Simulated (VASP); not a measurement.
# BeSnSb2 (P1) in VASP: single point with PBEsol

Aim: the single point of BeSnSb2 with PBEsol.

All numbers are computed with VASP 6.6.1; they aren't measurements. Logs are shortened: lines on timing, memory, paths and dates and some standing lists are left out, and cuts for length are marked.

## (1) The cell of the first run

The typed cell holds 16 atoms: a = 8.590 Å, b = 8.590 Å, c = 6.019 Å, α = 90.00°, β = 90.00°, γ = 90.00°.

## (2) Single point, PBEsol

File INCAR:

```
  PREC = Accurate
  ENCUT = 520
  EDIFF = 1E-7
  ISMEAR = -1
  SIGMA = 0.039
  LREAL = Auto
  LASPH = T
  NELM = 100
  ALGO = Normal
  ISIF = 2
  LWAVE = F
  LCHARG = T
  GGA = PS
  LELF = T
  LVHAR = T
  NBANDS = 66
```

File KPOINTS:

```
regular mesh
0
Gamma
  2 2 2
```

File POSCAR:

```
BeSnSb2
1.0
    8.5903170000      0.0000000000      0.0000000000
    0.0000000000      8.5903170000      0.0000000000
    0.0000000000      0.0000000000      6.0186480000
Be Sb Sn
4 8 4
Direct
   -0.0029927883      0.0007197639      0.0075791108
   -0.0033757776      0.4966656062     -0.0094036069
    0.4943163331      0.0096160596      0.0005878397
    0.5030043711      0.4982576312      0.0166225039
    0.0054683663      0.2592573708      0.2066095243
    0.2450732610     -0.0002244387      0.8066697039
   -0.0033820638      0.7435115607      0.1843349204
    0.2565513007      0.5046461033      0.7968739823
    0.4987764712      0.2412197361      0.1929805498
    0.7460349833     -0.0116989862      0.8086171512
    0.4991023032      0.7650707186      0.2007847942
    0.7438762737      0.4930025283      0.7842281190
    0.2444548903      0.2413720006      0.5014704299
    0.2563620178      0.7499292517      0.4950944132
    0.7609479371      0.2523816059      0.4981122006
    0.7557426577      0.7519614235      0.4948606398
```

Potentials or basis: VASP PAW PBE potentials, release 64 (Be, Sb, Sn_d).

Command:

```
$ cat potpaw_PBE.64/Be/POTCAR potpaw_PBE.64/Sb/POTCAR potpaw_PBE.64/Sn_d/POTCAR > POTCAR
$ mpirun -np 1 vasp_std > vasp.out
```

OUTCAR:

```text
PREC = Accurate
   ENCUT = 520
   EDIFF = 1E-7
   ISMEAR = -1
   LREAL = Auto
   LASPH = T
   NELM = 100
   ISIF = 2
   GGA = PS

 ion  position               nearest neighbor table
   1  0.997  0.001  0.008-   6 2.45   7 2.45  10 2.47   5 2.52
   2  0.997  0.497  0.991-   5 2.42   7 2.42  12 2.50   8 2.52
   3  0.494  0.010  0.001-   9 2.30  11 2.42   6 2.44  10 2.46
   4  0.503  0.498  0.017-   9 2.45   8 2.50  12 2.50  11 2.55
   5  0.005  0.259  0.207-   2 2.42   1 2.52  13 2.72  15 2.74
   6  0.245  1.000  0.807-   3 2.44   1 2.45  13 2.77  14 2.85
   7  0.997  0.744  0.184-   2 2.42   1 2.45  16 2.79  14 2.91  10 3.76
   8  0.257  0.505  0.797-   4 2.50   2 2.52  14 2.78  13 2.88
   9  0.499  0.241  0.193-   3 2.30   4 2.45  13 2.87  15 2.91
  10  0.746  0.988  0.809-   3 2.46   1 2.47  16 2.77  15 2.94  11 3.71   7 3.76
  11  0.499  0.765  0.201-   3 2.42   4 2.55  14 2.74  16 2.83  10 3.71
  12  0.744  0.493  0.784-   4 2.50   2 2.50  15 2.69  16 2.83
  13  0.244  0.241  0.501-   5 2.72   6 2.77   9 2.87   8 2.88
  14  0.256  0.750  0.495-  11 2.74   8 2.78   6 2.85   7 2.91
  15  0.761  0.252  0.498-  12 2.69   5 2.74   9 2.91  10 2.94
  16  0.756  0.752  0.495-  10 2.77   7 2.79  12 2.83  11 2.83

  LATTYP: Found a simple tetragonal cell.
 ALAT       =     8.5903170000
 C/A-ratio  =     0.7006316531

  Lattice vectors:

 A1 = (   8.5903170000,   0.0000000000,   0.0000000000)
 A2 = (   0.0000000000,   8.5903170000,   0.0000000000)
 A3 = (   0.0000000000,   0.0000000000,   6.0186480000)

Analysis of symmetry for initial positions (statically):
=====================================================================
 Subroutine PRICEL returns:
 Original cell was already a primitive cell.

 Routine SETGRP: Setting up the symmetry group for a
 simple tetragonal supercell.

 Subroutine GETGRP returns: Found  1 space group operations
 (whereof  1 operations were pure point group operations)
 out of a pool of 16 trial point group operations.

The static configuration has the point symmetry C_1 .

Analysis of symmetry for dynamics (positions and initial velocities):
=====================================================================
 Subroutine PRICEL returns:
 Original cell was already a primitive cell.

 Routine SETGRP: Setting up the symmetry group for a
 simple tetragonal supercell.

 Subroutine GETGRP returns: Found  1 space group operations
 (whereof  1 operations were pure point group operations)
 out of a pool of 16 trial point group operations.

The dynamic configuration has the point symmetry C_1 .

 Subroutine INISYM returns: Found  1 space group operations
 (whereof  1 operations are pure point group operations),
 and found     1 'primitive' translations

----------------------------------------------------------------------------------------

                                     Primitive cell

  volume of cell :     444.1374

  direct lattice vectors                    reciprocal lattice vectors
     8.590317000  0.000000000  0.000000000     0.116410139  0.000000000  0.000000000
     0.000000000  8.590317000  0.000000000     0.000000000  0.116410139  0.000000000
     0.000000000  0.000000000  6.018648000     0.000000000  0.000000000  0.166150272

  length of vectors
     8.590317000  8.590317000  6.018648000     0.116410139  0.116410139  0.166150272

  position of ions in fractional coordinates (direct lattice)
     0.997007212  0.000719764  0.007579111
     0.996624222  0.496665606  0.990596393
     0.494316333  0.009616060  0.000587840
     0.503004371  0.498257631  0.016622504
     0.005468366  0.259257371  0.206609524
     0.245073261  0.999775561  0.806669704
[... 8 lines left out ...]
     0.760947937  0.252381606  0.498112201
     0.755742658  0.751961423  0.494860640

  ion indices of the primitive-cell ions
   primitive index   ion index
                 1           1
                 2           2
                 3           3
                 4           4
                 5           5
                 6           6
[... 8 lines left out ...]
                15          15
                16          16

----------------------------------------------------------------------------------------

 KPOINTS: regular mesh

Automatic generation of k-mesh.
 Grid dimensions read from file:
 generate k-points for:    2    2    2

 Generating k-lattice:

  Cartesian coordinates                     Fractional coordinates (reciprocal lattice)
     0.058205070  0.000000000  0.000000000     0.500000000  0.000000000  0.000000000
     0.000000000  0.058205070  0.000000000     0.000000000  0.500000000  0.000000000
     0.000000000  0.000000000  0.083075136     0.000000000  0.000000000  0.500000000

  Length of vectors
     0.058205070  0.058205070  0.083075136

  Shift w.r.t. Gamma in fractional coordinates (k-lattice)
     0.000000000  0.000000000  0.000000000

 Subroutine IBZKPT returns following result:
 ===========================================

 Found      8 irreducible k-points:

 Following reciprocal coordinates:
            Coordinates               Weight
  0.000000  0.000000  0.000000      1.000000
  0.500000  0.000000  0.000000      1.000000
  0.000000  0.500000  0.000000      1.000000
  0.500000  0.500000  0.000000      1.000000
  0.000000  0.000000  0.500000      1.000000
  0.500000  0.000000  0.500000      1.000000
  0.000000  0.500000  0.500000      1.000000
  0.500000  0.500000  0.500000      1.000000
   k-points           NKPTS =      8   k-points in BZ     NKDIM =      8   number of bands    NBANDS=     66
   number of dos      NEDOS =    301   number of ions     NIONS =     16
   total plane-waves  NPLWV = 196608
   dimension x,y,z NGX =    64 NGY =   64 NGZ =   48
   dimension x,y,z NGXF=   128 NGYF=  128 NGZF=   96
   ions per type =               4   8   4
   NGX,Y,Z   is equivalent  to a cutoff of  12.39, 12.39, 13.26 a.u.
   NGXF,Y,Z  is equivalent  to a cutoff of  24.77, 24.77, 26.52 a.u.
 SYSTEM =  unknown system
   PREC   = accura    normal or accurate (medium, high low for compatibility)
   ISTART =      0    job   : 0-new  1-cont  2-samecut
   ICHARG =      2    charge: 1-file 2-atom 10-const
   ISPIN  =      1    spin polarized calculation?
   LNONCOLLINEAR =      F non collinear calculations
   LSORBIT =      F    spin-orbit coupling
   LASPH  =      T    aspherical Exc in radial PAW
   ENCUT  =  520.0 eV  38.22 Ry    6.18 a.u.  15.97 15.97 11.19*2*pi/ulx,y,z
   NELM   =    100;   NELMIN=  2; NELMDL= -5     # of ELM steps
   EDIFF  = 0.1E-06   stopping-criterion for ELM
   LREAL  =      T    real-space projection
   EDIFFG = 0.1E-05   stopping-criterion for IOM
   NSW    =      0    number of steps for IOM
   IBRION =     -1    ionic relax: 0-MD 1-quasi-New 2-CG
   NFREE  =      0    steps in history (QN), initial steepest desc. (CG)
   ISIF   =      2    stress and relaxation
   ISYM   =      2    0-nonsym 1-usesym 2-fastsym
   POTIM  = 0.5000    time-step for ionic-motion
   TEBEG  =    0.0;   TEEND  =   0.0 temperature during run
   PSTRESS=    0.0 pullay stress
   NELECT =     104.0000    total number of electrons
   NUPDOWN=      -1.0000    fix difference up-down
   EMIN   =  10.00;   EMAX   =-10.00  energy-range for DOS
   EFERMI =   0.00;   METHOD = LEGACY
   ISMEAR =    -1;   SIGMA  =   0.04  broadening in eV -4-tet -1-fermi 0-gaus
   EFERMI_NEDOS =   21; number of points for ismear=-14 and -15
   IALGO  =     38    algorithm
   IMIX   =      4    mixing-type and parameters
     AMIX     =   0.40;   BMIX     =  1.00
     AMIX_MAG =   1.60;   BMIX_MAG =  1.00
  volume/ion in A,a.u.               =      27.76       187.32
  Fermi-wavevector in a.u.,A,eV,Ry     =   1.009052  1.906832 13.853258  1.018186
  Thomas-Fermi vector in A             =   2.141956
   LORBIT       =      0    0 simple, 1 ext, 2 COOP (PROOUT), +10 PAW based schemes
   GGA     = PS    functional components
   LHFCALC =     F    Hartree Fock is set to
   AEXX    =    0.0000 exact exchange contribution
   IVDW    =     0    specifies the selected vdW correction
   LEPSILON=     F    determine dielectric tensor
   LRPA    =     F    only Hartree local field effects (RPA)
 non-spin polarized calculation
  energy-cutoff  :      520.00
  volume of cell :      444.14
 maximum number of plane-waves:     12000
 NGX is ok and might be reduce to    64
   NGX = 31   NGY = 31   NGZ = 23

 number of electron     104.0000003 magnetization

 Free energy of the ion-electron system (eV)
  ---------------------------------------------------
  ext. energy  EPLUGINS =         0.00000000
  ---------------------------------------------------
  free energy    TOTEN  =       -67.89013311 eV

  energy without entropy =      -67.86980177  energy(sigma->0) =      -67.87996744

 E-fermi :   5.4106     XC(G=0):  -9.1579

 val. band max:        5.4089154946   @ k =   0.0000   0.0000   0.5000
 cond. band min:       5.6035496439   @ k =   0.0000   0.0000   0.0000
 fundamental gap:      0.1946341493
 Fermi energy:         5.4106466942

 k-point     1 :       0.0000    0.0000    0.0000
  band No.  band energies     occupation
      1     -16.0162      2.00000
      2     -16.0109      2.00000
      3     -16.0071      2.00000
      4     -16.0027      2.00000
      5     -16.0005      2.00000
      6     -15.9909      2.00000
[... 56 lines left out ...]
     63       8.0770      0.00000
     64       8.1476      0.00000

 k-point     2 :       0.5000    0.0000    0.0000
  band No.  band energies     occupation
      1     -16.0156      2.00000
      2     -16.0108      2.00000
      3     -16.0065      2.00000
      4     -16.0017      2.00000
      5     -16.0006      2.00000
      6     -15.9901      2.00000
[... 56 lines left out ...]
     63       8.4307      0.00000
     64       8.5279      0.00000

 k-point     3 :       0.0000    0.5000    0.0000
  band No.  band energies     occupation
      1     -16.0160      2.00000
      2     -16.0102      2.00000
      3     -16.0070      2.00000
      4     -16.0013      2.00000
      5     -16.0002      2.00000
      6     -15.9906      2.00000
[... 324 lines left out ...]
     63       8.5210      0.00000
     64       8.6848      0.00000

 k-point     8 :       0.5000    0.5000    0.5000
  band No.  band energies     occupation
      1     -16.0156      2.00000
      2     -16.0104      2.00000
      3     -16.0067      2.00000
      4     -16.0006      2.00000
      5     -16.0002      2.00000
      6     -15.9894      2.00000
[... 56 lines left out ...]
     63       9.5244      0.00000
     64       9.5618      0.00000
 [bands above 64 left out]

------------------------ aborting loop because EDIFF is reached ----------------------------------------

  FORCE on cell =-STRESS in cart. coord.  units (eV):
  Direction    XX          YY          ZZ          XY          YZ          ZX
  --------------------------------------------------------------------------------------
  -------------------------------------------------------------------------------------
  Total        0.6141683      2.4648607      1.7656752     -0.1938865      0.7464292     -1.3726491
  in kB        2.2155455      8.8917171      6.3694815     -0.6994244      2.6926621     -4.9516826
  external PRESSURE =       5.8255814 kB  Pullay stress =       0.0000000 kB

 VOLUME and BASIS-vectors are now :
 -----------------------------------------------------------------------------
  energy-cutoff  :      520.00
  volume of cell :      444.14
      direct lattice vectors                 reciprocal lattice vectors
     8.590317000  0.000000000  0.000000000     0.116410139  0.000000000  0.000000000
     0.000000000  8.590317000  0.000000000     0.000000000  0.116410139  0.000000000
     0.000000000  0.000000000  6.018648000     0.000000000  0.000000000  0.166150272

 POSITION                                       TOTAL-FORCE (eV/Angst)
 -----------------------------------------------------------------------------------
      8.56461      0.00618      0.04562        -0.071969      0.150792      0.011541
      8.56132      4.26652      5.96205         0.100942      0.102520     -0.274053
      4.24633      0.08261      0.00354         0.073335     -0.657517     -0.479277
      4.32097      4.28019      0.10004        -0.079371      0.268082     -0.234117
      0.04697      2.22710      1.24351        -0.195112     -0.510175     -0.883609
      2.10526      8.58839      4.85506        -0.107663     -0.292557     -0.034708
[... 8 lines left out ...]
      6.53678      2.16804      2.99796        -0.848279     -1.108834     -0.088439
      6.49207      6.45959      2.97839        -0.231511     -0.227781      0.015818
 -----------------------------------------------------------------------------------
    total drift:                               -0.007854     -0.020363      0.017221

  FREE ENERGIE OF THE ION-ELECTRON SYSTEM (eV)
  ---------------------------------------------------
  free  energy   TOTEN  =       -67.8901331055 eV

  energy  without entropy=      -67.8698017725  energy(sigma->0) =      -67.87996744
```

Run time: 3.3 min. Hardware: 1 thread of AMD EPYC 9R45 (Zen 5), shared host; peak memory 0.5 GiB.

What came out:

* Free energy: -67.8901 eV
* Pressure: 0.6 GPa
* Largest force: 1.399 eV/Å
* Band gap on the k mesh: zero (bands 52 and 53 overlap by 0.25 eV)

Forces in eV/Å, atoms in the order of the input:
```
Be  -0.072  0.151  0.012
Be   0.101  0.103 -0.274
Be   0.073 -0.658 -0.479
Be  -0.079  0.268 -0.234
Sb  -0.195 -0.510 -0.884
Sb  -0.108 -0.293 -0.035
Sb   0.462  0.266  0.304
Sb  -0.149 -0.510  0.174
Sb   0.177  0.952  0.778
Sb   0.238  0.783 -0.156
Sb   0.455 -0.659 -0.356
Sb   0.088  0.715  0.813
Sn   0.815  0.550  0.298
Sn  -0.727  0.180  0.113
Sn  -0.848 -1.109 -0.088
Sn  -0.232 -0.228  0.016
```

Caveat: the k points lie up to 0.52 Å⁻¹ apart; the atoms stand as in a frame of molecular dynamics; the PAW data sets were made with another functional, which shifts forces and pressure a little; spin-orbit coupling is left out, which moves the levels of the heavy elements.
